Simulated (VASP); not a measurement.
## LaAg: vibrations by perturbation theory with LDA

The system is LaAg.

```
La Ag
1.0
     3.76000    0.00000    0.00000
     0.00000    3.76000    0.00000
     0.00000    0.00000    3.76000
La Ag
1 1
Direct
  0.50000 0.50000 0.50000
  0.00000 0.00000 0.00000
```

| Quantity | Value |
| --- | --- |
| Program | VASP 6.6.1 |
| Task | vibrations by perturbation theory |
| Functional | LDA |
| Potentials or basis | VASP PAW LDA potentials, release 64 (La, Ag) |
| Cutoff | 500 eV |
| k mesh | 4 × 4 × 4 |
| Occupations | methfessel-paxton, width 0.05 eV |
| Spin | no spin polarisation |
| Dipole correction | no |
| Further INCAR settings | ALGO = Normal; EDIFF = 1e-08; NBANDS = 18; IBRION = 8; NSW = 1 |

```json
{
 "Highest phonon frequency at Γ": "102 cm⁻¹"
}
```

Phonon frequencies in cm⁻¹ (negative: imaginary):
```tsv
q point	frequencies
(0.000, 0.000, 0.000)	0 0 0 102 102 102
```

Wall time 2.2 min on 1 thread of Intel(R) Xeon(R) Processor (Emerald Rapids), on a shared host, peak memory 0.19 GiB.

Caveat: the k points lie up to 0.42 Å⁻¹ apart; the cell stands under pressure or tension, which shifts response properties.
